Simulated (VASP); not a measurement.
Here is a VASP 6.6.1 calculation.

File INCAR:

```
  PREC = Accurate
  ENCUT = 520
  EDIFF = 1E-6
  ISMEAR = -1
  SIGMA = 0.1
  LREAL = F
  LASPH = T
  NELM = 60
  ALGO = Normal
  ISIF = 2
  LWAVE = F
  LCHARG = F
  GGA = RE
  NBANDS = 16
```

File KPOINTS:

```
Automatic mesh
0
Gamma
  18 18 18
```

Contents of POSCAR:

```
Co
1.0
    0.0000000000      2.4797380452      2.4797380452
    2.4797380452      0.0000000000      2.4797380452
    2.4797380452      2.4797380452      0.0000000000
Co
2
Direct
    0.1250000000      0.1250000000      0.1250000000
    0.8750000000      0.8750000000      0.8750000000
```

Potentials or basis: VASP PAW PBE potentials, release 64 (Co).

Run with:

```sh
$ cat potpaw_PBE.64/Co/POTCAR > POTCAR
$ mpirun -np 1 vasp_std > vasp.out
```

Problem. Estimate the band gap on the k mesh.

Solution. Zero (band 9 reaches 6.59 eV, above the bottom of band 10 at 5.85 eV).

Problem. Predict the pressure.

Solution. -0.8 GPa.

Caveat: the PAW data sets were made with another functional, which shifts forces and pressure a little; the run has no spin polarisation. Spin polarisation is off, so any magnetic state and its effect on volume and gap are missing.

Time and hardware: the revPBE single point behind this (2 atoms in its input) took 57 s of wall time on one MPI rank of AMD EPYC 9R45 (Zen 5). The host was shared, so the time is rough.
